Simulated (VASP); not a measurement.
# Gd (P6_3/mmc) in VASP: single point with RPBE

Aim: the single point of Gd with RPBE.

Program: VASP 6.6.1. These are calculated values, not measurements. Logs are shortened: lines on timing, memory, paths and dates and some standing lists are left out, and cuts for length are marked.

## (1) The cell of the first run

The structure is hexagonal, space group P6_3/mmc (No. 194). Conventional cell: a = 3.758 Å, b = 3.758 Å, c = 6.022 Å, α = 90.00°, β = 90.00°, γ = 120.00°. Within 4.9 Å of Gd (site symmetry -6m2) lie 12 Gd at 3.71 to 3.76 Å.

## (2) Single point, RPBE, collinear spin, ferromagnetic start (36.82 Å³/atom)

The input, INCAR:

```
PREC = Accurate
ENCUT = 520
EDIFF = 1E-6
ISMEAR = -1
SIGMA = 0.05
LREAL = F
LASPH = T
NELM = 150
ALGO = Normal
ISIF = 2
LWAVE = F
LCHARG = F
ISPIN = 2
MAGMOM = 7.4 7.4
LORBIT = 11
LMAXMIX = 6
GGA = RP
NBANDS = 29
```

The input, KPOINTS:

```
Automatic mesh
0
Gamma
  13 13 7
```

The input, POSCAR:

```
Gd
1.0
    3.7579163591      0.0000000000      0.0000000000
   -1.8789581795      3.2544510323      0.0000000000
    0.0000000000      0.0000000000      6.0220792015
Gd
2
Direct
    0.3333333333      0.6666666667      0.2500000000
    0.6666666667      0.3333333333      0.7500000000
```

Potentials or basis: VASP PAW PBE potentials, release 64 (Gd).

On the command line:

```console
cat potpaw_PBE.64/Gd/POTCAR > POTCAR
mpirun -np 1 vasp_std > vasp.out
```

OUTCAR:

```text
PREC = Accurate
   ENCUT = 520
   EDIFF = 1E-6
   ISMEAR = -1
   LREAL = F
   LASPH = T
   NELM = 150
   ISIF = 2
   ISPIN = 2
   LORBIT = 11
   GGA = RP

 ion  position               nearest neighbor table
   1  0.333  0.667  0.250-
   2  0.667  0.333  0.750-

  LATTYP: Found a hexagonal cell.
 ALAT       =     3.7579163591
 C/A-ratio  =     1.6025048527

  Lattice vectors:

 A1 = (   3.7579163591,   0.0000000000,   0.0000000000)
 A2 = (  -1.8789581795,   3.2544510323,   0.0000000000)
 A3 = (   0.0000000000,   0.0000000000,   6.0220792015)

Analysis of symmetry for initial positions (statically):
=====================================================================
 Subroutine PRICEL returns:
 Original cell was already a primitive cell.

 Routine SETGRP: Setting up the symmetry group for a
 hexagonal supercell.

 Subroutine GETGRP returns: Found 24 space group operations
 (whereof 12 operations were pure point group operations)
 out of a pool of 24 trial point group operations.

The static configuration has the point symmetry D_3d.
 The point group associated with its full space group is D_6h.

Analysis of symmetry for dynamics (positions and initial velocities):
=====================================================================
 Subroutine PRICEL returns:
 Original cell was already a primitive cell.

 Routine SETGRP: Setting up the symmetry group for a
 hexagonal supercell.

 Subroutine GETGRP returns: Found 24 space group operations
 (whereof 12 operations were pure point group operations)
 out of a pool of 24 trial point group operations.

The dynamic configuration has the point symmetry D_3d.
 The point group associated with its full space group is D_6h.

Analysis of structural, dynamic, and magnetic symmetry:
=====================================================================
 Subroutine PRICEL returns:
 Original cell was already a primitive cell.

 Routine SETGRP: Setting up the symmetry group for a
 hexagonal supercell.

 Subroutine GETGRP returns: Found 24 space group operations
 (whereof 12 operations were pure point group operations)
 out of a pool of 24 trial point group operations.

The overall configuration has the point symmetry D_3d.
 The point group associated with its full space group is D_6h.

 Subroutine INISYM returns: Found 24 space group operations
 (whereof 12 operations are pure point group operations),
[... 115 lines left out ...]
     AMIX     =   0.40;   BMIX     =  1.00
     AMIX_MAG =   1.60;   BMIX_MAG =  1.00
  volume/ion in A,a.u.               =      36.82       248.51
  Fermi-wavevector in a.u.,A,eV,Ry     =   1.289591  2.436973 22.627090  1.663044
  Thomas-Fermi vector in A             =   2.421474
   LORBIT       =     11    0 simple, 1 ext, 2 COOP (PROOUT), +10 PAW based schemes
   GGA     = RP    functional components
   LHFCALC =     F    Hartree Fock is set to
   AEXX    =    0.0000 exact exchange contribution
   IVDW    =     0    specifies the selected vdW correction
   LEPSILON=     F    determine dielectric tensor
   LRPA    =     F    only Hartree local field effects (RPA)
 spin polarized calculation
  energy-cutoff  :      520.00
  volume of cell :       73.65
 maximum number of plane-waves:      1996
 NGX is ok and might be reduce to    28

 number of electron      35.9999993 magnetization      15.4479151

 Free energy of the ion-electron system (eV)
  ---------------------------------------------------
  ext. energy  EPLUGINS =         0.00000000
  ---------------------------------------------------
  free energy    TOTEN  =       -22.93983226 eV

  energy without entropy =      -22.90984452  energy(sigma->0) =      -22.92483839

 E-fermi :   2.6024     XC(G=0):  -9.3903

 val. band max:        2.5970194165   @ k =   0.0769   0.0769   0.4286
 cond. band min:       2.6168400703   @ k =   0.3077   0.2308   0.0000
 fundamental gap:      0.0198206538
 Fermi energy:         2.6024040960

 spin component 1

 k-point     1 :       0.0000    0.0000    0.0000
  band No.  band energies     occupation
      1     -42.9805      1.00000
      2     -42.9394      1.00000
      3     -20.5728      1.00000
      4     -20.1455      1.00000
      5     -20.1455      1.00000
      6     -20.0728      1.00000
[... 757 lines left out ...]
     28       4.0530      0.00000
     29       4.1706      0.00000

 [... further k-points ...]

 spin component 2

 k-point     1 :       0.0000    0.0000    0.0000
  band No.  band energies     occupation
      1     -39.6654      1.00000
      2     -39.6132      1.00000
      3     -18.2833      1.00000
      4     -17.7513      1.00000
      5     -17.7513      1.00000
      6     -17.6725      1.00000
[... 757 lines left out ...]
     28       5.2872      0.00000
     29       5.3311      0.00000

 [... further k-points ...]

------------------------ aborting loop because EDIFF is reached ----------------------------------------

  FORCE on cell =-STRESS in cart. coord.  units (eV):
  Direction    XX          YY          ZZ          XY          YZ          ZX
  --------------------------------------------------------------------------------------
  -------------------------------------------------------------------------------------
  Total       -0.5867137     -0.5867137     -0.5462532     -0.0000000      0.0000000      0.0000000
  in kB      -12.7633741    -12.7633741    -11.8831958     -0.0000000      0.0000000      0.0000000
  external PRESSURE =     -12.4699813 kB  Pullay stress =       0.0000000 kB

 VOLUME and BASIS-vectors are now :
 -----------------------------------------------------------------------------
  energy-cutoff  :      520.00
  volume of cell :       73.65
      direct lattice vectors                 reciprocal lattice vectors
     3.757916359  0.000000000  0.000000000     0.266104911  0.153635742  0.000000000
    -1.878958180  3.254451032  0.000000000     0.000000000  0.307271485  0.000000000
     0.000000000  0.000000000  6.022079202     0.000000000  0.000000000  0.166055604

 POSITION                                       TOTAL-FORCE (eV/Angst)
 -----------------------------------------------------------------------------------
     -0.00000      2.16963      1.50552        -0.000000      0.000000      0.000000
      1.87896      1.08482      4.51656         0.000000     -0.000000      0.000000
 -----------------------------------------------------------------------------------
    total drift:                               -0.000000      0.000000     -0.000000

  FREE ENERGIE OF THE ION-ELECTRON SYSTEM (eV)
  ---------------------------------------------------
  free  energy   TOTEN  =       -22.9398322603 eV

  energy  without entropy=      -22.9098445218  energy(sigma->0) =      -22.92483839

 total charge

# of ion       s       p       d       f       tot
--------------------------------------------------
    1        2.067   5.586   0.516   6.992  15.160
    2        2.067   5.586   0.516   6.992  15.160
--------------------------------------------------
tot          4.134  11.172   1.032  13.983  30.320

 magnetization (x)

# of ion       s       p       d       f       tot
--------------------------------------------------
    1        0.002  -0.059   0.229   6.821   6.993
    2        0.002  -0.059   0.229   6.821   6.993
--------------------------------------------------
tot          0.004  -0.118   0.459  13.641  13.986
```

Wall time 13 min (1 thread of Intel Xeon (Emerald Rapids), shared host); peak memory 0.42 GiB.

What came out:

```
Free energy                                           : -22.9398 eV
Pressure                                              : -1.2 GPa
Net moment                                            : 15.45 μB per cell
Site moments                                          : Gd +6.99 μB
Valence electrons inside the program's atomic spheres : Gd 15.16
```

Levels at points of the mesh, in eV from the Fermi level:
Spin up:
```tsv
k point	band 22	band 23	band 24	band 25	band 26	band 27	band 28	band 29
(0.00, 0.00, 0.00)	-5.04	-4.94	-2.39	0.55	1.25	1.25	1.33	1.77
```
Spin down:
```tsv
k point	band 7	band 8	band 9	band 10	band 11	band 12	band 13	band 14
(0.00, 0.00, 0.00)	-20.27	-20.27	-3.97	-1.21	0.25	0.27	0.31	0.34
```

Caveat: the PAW data sets were made with another functional, which shifts forces and pressure a little; spin-orbit coupling is left out, which moves the levels of the heavy elements; semilocal functionals describe open f shells poorly, which spoils levels, moments and volumes. The state reached can hang on the start; a lower one may exist.
